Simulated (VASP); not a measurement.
# In in VASP: single point with PBEsol

Aim: the single point of In with PBEsol.

Everything below comes from runs of VASP 6.6.1. Logs are shortened: lines on timing, memory, paths and dates and some standing lists are left out, and cuts for length are marked.

## 1. The cell of the first run

The cell holds a sublattice, 1 atom: a = 6.810 Å, b = 6.810 Å, c = 6.810 Å, α = 28.76°, β = 28.76°, γ = 28.76°.

## 2. Single point, PBEsol

INCAR

```
SYSTEM = In
PREC = Accurate ; ENCUT = 400
EDIFF = 1E-6 ; ISMEAR = 0
SIGMA = 0.1 ; LREAL = .False.
LASPH = .True. ; NELM = 120
ALGO = Normal ; ISIF = 2
LWAVE = .False. ; LCHARG = .True.
GGA = PS ; LELF = .True.
LVHAR = .True. ; NBANDS = 12
GGA_COMPAT = .False.
```

KPOINTS

```
regular mesh
0
Gamma
  12 12 12
  0 0 0
```

POSCAR

```
In
1.0
    1.6915399217      0.9766110291      6.5241394560
   -1.6915399217      0.9766110291      6.5241394560
    0.0000000000     -1.9532220582      6.5241394560
In
1
Direct
    0.5000000000      0.5000000000      0.5000000000
```

Potentials or basis: VASP PAW PBE potentials, release 64 (In_d).

Started as:

```bash
$ cat potpaw_PBE.64/In_d/POTCAR > POTCAR
$ mpirun -np 1 vasp_std > vasp.out
```

OUTCAR:

```text
SYSTEM = In
   PREC = Accurate
   ENCUT = 400
   EDIFF = 1E-6
   ISMEAR = 0
   LREAL = .False.
   LASPH = .True.
   NELM = 120
   ISIF = 2
   GGA = PS

 ion  position               nearest neighbor table
   1  0.500  0.500  0.500-

  LATTYP: Found a trigonal (rhomboedric) cell.
 ALAT       =     6.8102475763
 COS(alpha) =     0.8766132006

  Lattice vectors:

 A1 = (   1.6915399217,   0.9766110291,   6.5241394560)
 A2 = (  -1.6915399217,   0.9766110291,   6.5241394560)
 A3 = (   0.0000000000,  -1.9532220582,   6.5241394560)

Analysis of symmetry for initial positions (statically):
=====================================================================
 Subroutine PRICEL returns:
 Original cell was already a primitive cell.

 Routine SETGRP: Setting up the symmetry group for a
 trigonal (rhombohedral) supercell.

 Subroutine GETGRP returns: Found 12 space group operations
 (whereof 12 operations were pure point group operations)
 out of a pool of 12 trial point group operations.

The static configuration has the point symmetry D_3d.

Analysis of symmetry for dynamics (positions and initial velocities):
=====================================================================
 Subroutine PRICEL returns:
 Original cell was already a primitive cell.

 Routine SETGRP: Setting up the symmetry group for a
 trigonal (rhombohedral) supercell.

 Subroutine GETGRP returns: Found 12 space group operations
 (whereof 12 operations were pure point group operations)
 out of a pool of 12 trial point group operations.

The dynamic configuration has the point symmetry D_3d.

 Subroutine INISYM returns: Found 12 space group operations
 (whereof 12 operations are pure point group operations),
 and found     1 'primitive' translations

----------------------------------------------------------------------------------------

                                     Primitive cell

  volume of cell :      64.6664

  direct lattice vectors                    reciprocal lattice vectors
     1.691539922  0.976611029  6.524139456     0.295588649  0.170658186  0.051092307
    -1.691539922  0.976611029  6.524139456    -0.295588649  0.170658186  0.051092307
     0.000000000 -1.953222058  6.524139456     0.000000000 -0.341316372  0.051092307

  length of vectors
     6.810247576  6.810247576  6.810247576     0.345119240  0.345119240  0.345119240

  position of ions in fractional coordinates (direct lattice)
[... 83 lines left out ...]
   ISIF   =      2    stress and relaxation
   ISYM   =      2    0-nonsym 1-usesym 2-fastsym
   POTIM  = 0.5000    time-step for ionic-motion
   TEBEG  =    0.0;   TEEND  =   0.0 temperature during run
   PSTRESS=    0.0 pullay stress
   NELECT =      13.0000    total number of electrons
   NUPDOWN=      -1.0000    fix difference up-down
   EMIN   =  10.00;   EMAX   =-10.00  energy-range for DOS
   EFERMI =   0.00;   METHOD = LEGACY
   ISMEAR =     0;   SIGMA  =   0.10  broadening in eV -4-tet -1-fermi 0-gaus
   EFERMI_NEDOS =   21; number of points for ismear=-14 and -15
   IALGO  =     38    algorithm
   IMIX   =      4    mixing-type and parameters
     AMIX     =   0.40;   BMIX     =  1.00
     AMIX_MAG =   1.60;   BMIX_MAG =  1.00
  volume/ion in A,a.u.               =      64.67       436.39
  Fermi-wavevector in a.u.,A,eV,Ry     =   0.959025  1.812294 12.513666  0.919729
  Thomas-Fermi vector in A             =   2.088184
   LORBIT       =      0    0 simple, 1 ext, 2 COOP (PROOUT), +10 PAW based schemes
   GGA     = PS    functional components
   LHFCALC =     F    Hartree Fock is set to
   AEXX    =    0.0000 exact exchange contribution
   IVDW    =     0    specifies the selected vdW correction
   LEPSILON=     F    determine dielectric tensor
   LRPA    =     F    only Hartree local field effects (RPA)
 non-spin polarized calculation
 Gauss-broadening in eV      SIGMA  =   0.10
  energy-cutoff  :      400.00
  volume of cell :       64.67
 maximum number of plane-waves:      1215
 NGX is ok and might be reduce to    48
   NGX = 23   NGY = 23   NGZ = 23

 number of electron      12.9999996 magnetization

 Free energy of the ion-electron system (eV)
  ---------------------------------------------------
  ext. energy  EPLUGINS =         0.00000000
  ---------------------------------------------------
  free energy    TOTEN  =        -2.31070356 eV

  energy without entropy =       -2.30538963  energy(sigma->0) =       -2.30804660

 E-fermi :   0.7441     XC(G=0):  -6.0447

 val. band max:        0.7437745948   @ k =   0.4167   0.3333   0.1667
 cond. band min:       0.7826379879   @ k =   0.4167   0.2500   0.1667
 fundamental gap:      0.0388633931
 Fermi energy:         0.7441304095

 k-point     1 :       0.0000    0.0000    0.0000
  band No.  band energies     occupation
      1     -13.8206      2.00000
      2     -13.6787      2.00000
      3     -13.6787      2.00000
      4     -13.5957      2.00000
      5     -13.5957      2.00000
      6      -6.3378      2.00000
      7       0.1907      2.00000
      8       3.4680      0.00000
      9      10.3662      0.00000
     10      10.3662      0.00000
     11      11.8195      0.00000
     12      12.8959      0.00000
[... 331 lines left out ...]
 k-point    24 :      -0.4167    0.1667   -0.0000
  band No.  band energies     occupation
      1     -13.7466      2.00000
      2     -13.7272      2.00000
      3     -13.6510      2.00000
      4     -13.5897      2.00000
      5     -13.4685      2.00000
      6      -1.9669      2.00000
      7      -0.4139      2.00000
      8       3.8539      0.00000
      9       3.8825      0.00000
     10       6.5062      0.00000
     11       8.2292      0.00000
     12       9.1175      0.00000

 [... further k-points ...]

------------------------ aborting loop because EDIFF is reached ----------------------------------------

  FORCE on cell =-STRESS in cart. coord.  units (eV):
  Direction    XX          YY          ZZ          XY          YZ          ZX
  --------------------------------------------------------------------------------------
  -------------------------------------------------------------------------------------
  Total       -1.2406131     -1.2406131     -0.0887161      0.0000000      0.0000000      0.0000000
  in kB      -30.7375041    -30.7375041     -2.1980353      0.0000000      0.0000000      0.0000000
  external PRESSURE =     -21.2243478 kB  Pullay stress =       0.0000000 kB

 VOLUME and BASIS-vectors are now :
 -----------------------------------------------------------------------------
  energy-cutoff  :      400.00
  volume of cell :       64.67
      direct lattice vectors                 reciprocal lattice vectors
     1.691539922  0.976611029  6.524139456     0.295588649  0.170658186  0.051092307
    -1.691539922  0.976611029  6.524139456    -0.295588649  0.170658186  0.051092307
     0.000000000 -1.953222058  6.524139456     0.000000000 -0.341316372  0.051092307

 POSITION                                       TOTAL-FORCE (eV/Angst)
 -----------------------------------------------------------------------------------
      0.00000      0.00000      9.78621        -0.000000      0.000000      0.000000
 -----------------------------------------------------------------------------------
    total drift:                                0.000000      0.000000     -0.000000

  FREE ENERGIE OF THE ION-ELECTRON SYSTEM (eV)
  ---------------------------------------------------
  free  energy   TOTEN  =        -2.3107035646 eV

  energy  without entropy=       -2.3053896271  energy(sigma->0) =       -2.30804660
```

It took 4.1 min on 1 thread of Intel Xeon (Emerald Rapids), shared host; peak memory 0.37 GiB.

Results:

```yaml
Free_energy: -2.3107 eV
Pressure: -2.1 GPa
Band_gap_on_the_k_mesh: zero (an odd number of electrons rules out a gap without spin polarisation)
```

Levels at points of the mesh, in eV from the Fermi level:
```tsv
k point	band 3	band 4	band 5	band 6	band 7	band 8	band 9	band 10	band 11	band 12
(0.00, 0.00, 0.00)	-14.42	-14.34	-14.34	-7.08	-0.55	2.72	9.62	9.62	11.08	12.15
(0.50, 0.00, 0.00)	-14.37	-14.33	-14.16	-3.01	-1.61	2.81	5.43	5.97	7.33	7.73
(0.50, 0.50, 0.00)	-14.37	-14.33	-14.16	-3.00	-1.60	2.62	5.00	5.95	8.26	9.01
(0.50, 0.50, 0.50)	-14.42	-14.34	-14.34	-7.06	-1.04	5.28	6.08	9.61	9.61	12.28
```

Caveat: the PAW data sets were made with another functional, which shifts forces and pressure a little; spin-orbit coupling is left out, which moves the levels of the heavy elements.

The gap in the log of VASP goes by the Fermi energy; the results here count the filled bands.